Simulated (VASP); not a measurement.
Here is a VASP 6.6.1 calculation.

File INCAR:

```
  PREC = Accurate
  ENCUT = 520
  EDIFF = 1E-7
  ISMEAR = 0
  SIGMA = 0.1
  LREAL = F
  LASPH = T
  NELM = 80
  ALGO = Normal
  ISIF = 2
  LWAVE = F
  LCHARG = T
  GGA = PS
  LELF = T
  LVHAR = T
  NBANDS = 8
```

The input KPOINTS:

```
regular mesh
0
Gamma
  18 18 18
```

POSCAR

```
P
1.0
    2.4455831676      0.0000000000      0.0000000000
    0.0000000000      2.4455831676      0.0000000000
    0.0000000000      0.0000000000      2.4456055849
P
1
Direct
    0.0000000000      0.0000000000      0.0000000000
```

Potentials or basis: VASP PAW PBE potentials, release 64 (P).

Command:

```bash
$ cat potpaw_PBE.64/P/POTCAR > POTCAR
$ mpirun -np 1 vasp_std > vasp.out
```

Task: Predict the pressure.

Result: -3.2 GPa.

Task: Estimate the band gap on the k mesh.

Result: Zero (an odd number of electrons rules out a gap without spin polarisation).

Caveat: the cell stands under tension; the PAW data sets were made with another functional, which shifts forces and pressure a little; an odd number of electrons without spin polarisation forces a metal; a magnetic or distorted state may lie lower.

Time and hardware: the PBEsol single point behind this took 23 s on one MPI rank of Intel Xeon 8259CL. The host was shared with other jobs.
